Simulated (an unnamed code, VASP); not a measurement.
# One calculation of SiGe2, two programs

```
CELL_PARAMETERS angstrom
4.88161 0.00000 0.00000
0.00000 2.61097 0.00000
0.00000 0.00000 8.41376
ATOMIC_POSITIONS crystal
Si 0.75000 0.50000 0.75007
Si 0.25000 0.50000 0.24993
Ge 0.75000 0.50000 0.41680
Ge 0.25000 0.50000 0.91667
Ge 0.25000 0.50000 0.58320
Ge 0.75000 0.50000 0.08333
```

Change from the starting cell: the structure that the rattled cell fell into.

Alike in both runs: functional PBE; k mesh 8 × 14 × 6; occupations gaussian, width 0.1 eV; no spin polarisation.

The unnamed code relaxed the structure, and its values are those at the end. VASP's run is a single point on that final structure, the one shown.

|  | VASP | unnamed code |
| --- | --- | --- |
| version | VASP 6.6.1 | unnamed code |
| potentials or method | VASP PAW PBE potentials, release 64 (Si, Ge_d) | scalar-relativistic, plane waves, PAW |
| plane-wave cutoff (eV) | 520 | 420 |
| valence electrons in the cell | 64 | 64 |

|  | VASP | unnamed code | unnamed code less VASP |
| --- | --- | --- | --- |
| gap on the k mesh at the Fermi level (eV) | none | none | - |
| pressure (GPa) | 0.1 | 0.0 | -0.13 |

A gap of «none» marks a metal or a gap that the smearing closes.

Run times:

- unnamed code: 5.2 min of wall time on 1 thread of an Arm Neoverse V1, started by `dft run input.yaml --threads 1 --pin off --max-ram 2560MiB --backend cpu --events-out ev --progress --plain --runs-dir out`.

Each time is that of a single run on a shared host, so it is rough. The unnamed code's time covers its whole relaxation, of 9 steps. The unnamed code was a development build. These times show the scale of the cost.
